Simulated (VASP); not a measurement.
Runs of VASP 6.6.1 on NdH2. The structure is that of space group Fm-3m (No. 225), or close to it. The cells are those of the table. 

| cell | gap on the mesh (eV) | pressure (GPa) | moment (μB) |
| --- | --- | --- | --- |
| a = 3.842 Å, angles 60.0°, 3 atoms | none | (b) | 3.75 |
| a = 3.816 Å, angles 60.0°, 3 atoms | none | 1.1 | 3.73 |
| a = 3.919 Å, angles 60.0°, 3 atoms | none | (a) | (c) |
| a = 3.944 Å, angles 60.0°, 3 atoms | none | -4.2 | 3.80 |
| a = 3.789 Å, angles 60.0°, 3 atoms | none | 2.2 | 3.71 |

Alike in all rows: task single point; level PBEsol; potentials or basis VASP PAW PBE potentials, release 64 (Nd, H); spin collinear, ferromagnetic start; k mesh 8 × 8 × 8; cutoff (eV) 520; smearing fermi-dirac 0.05 eV.

Problem. Estimate the missing entries.

Solution. (a) -3.3; (b) -0.2; (c) 3.79.

Caveats: the magnetic or orbital state may not be the lowest; the PAW data sets were made with another functional, which shifts forces and pressure a little; spin-orbit coupling is left out, which moves the levels of the heavy elements; semilocal functionals describe open f shells poorly, which spoils levels, moments and volumes; the cell stands under tension (at least some runs).

A k mesh can miss the band edges, and the runs leave out spin-orbit coupling on Nd.

A gap of «none» marks levels without a gap at the run's occupations.

Run times: 5 timed runs behind this (PBEsol single point; inputs of 3 atoms) took 70 to 99 s of wall time each (median 75 s), on one MPI rank of Intel Xeon Platinum 8259CL (Skylake/Cascade Lake). Launch command: `mpirun -np 1 vasp_std > vasp.out`. The hosts were shared with other jobs, which can slow a run.
